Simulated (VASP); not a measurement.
Input of a VASP 6.6.1 run:

File INCAR:

```
PREC     = Accurate       # precision mode
ENCUT    = 600            # plane-wave cutoff, eV
EDIFF    = 1E-7           # SCF threshold, eV
ISMEAR   = 0              # smearing method
SIGMA    = 0.2            # smearing width, eV
LREAL    = F              # projectors in reciprocal space
LASPH    = T              # aspherical terms in the spheres
NELM     = 120            # most SCF steps
ALGO     = Normal         # electronic algorithm
ISIF     = 3              # what is computed and relaxed
LWAVE    = F              # write WAVECAR
LCHARG   = F              # write CHGCAR
GGA      = PE             # functional
IBRION   = 2              # ionic algorithm
NSW      = 80             # ionic steps
EDIFFG   = -0.025         # ionic threshold
GGA_COMPAT= F            
NELMIN   = 4
```

The input KPOINTS:

```
Automatic mesh
0
Gamma
  8 6 4
```

Contents of POSCAR:

```
SnF
1.0
   -3.0859102150     -0.0141286377      0.0292782233
    0.0418497862     -0.0467122643     -4.4715052369
   -0.0282572754     -6.1193167337     -0.0653600524
Sn F
2 2
Direct
    1.0095245085      1.0007059365      0.4613276767
    1.0108660573      0.9837513993      1.0394359126
    0.9455301444      0.5472579418      0.9757926520
    1.0340792898      0.4682847224      0.5234437587
```

Potentials or basis: VASP PAW PBE potentials, release 64 (Sn_d, F).

The run is started by

```sh
$ cat potpaw_PBE.64/Sn_d/POTCAR potpaw_PBE.64/F/POTCAR > POTCAR
$ mpirun -np 1 vasp_std > vasp.out
```

(1) What does it give for the space group after relaxing (to 0.1 Å)?

(2) Estimate the relaxed cell.

## Answers

(1) P2/m (No. 10).

(2) a = 3.127 Å, b = 4.448 Å, c = 6.251 Å, α = 89.81°, β = 100.84°, γ = 90.19°.

The PBE cell relaxation behind this (4 atoms in its input) needed 50 min of wall time on one MPI rank of Intel Xeon 6975P-C (Granite Rapids). The host was shared, so the time is rough.
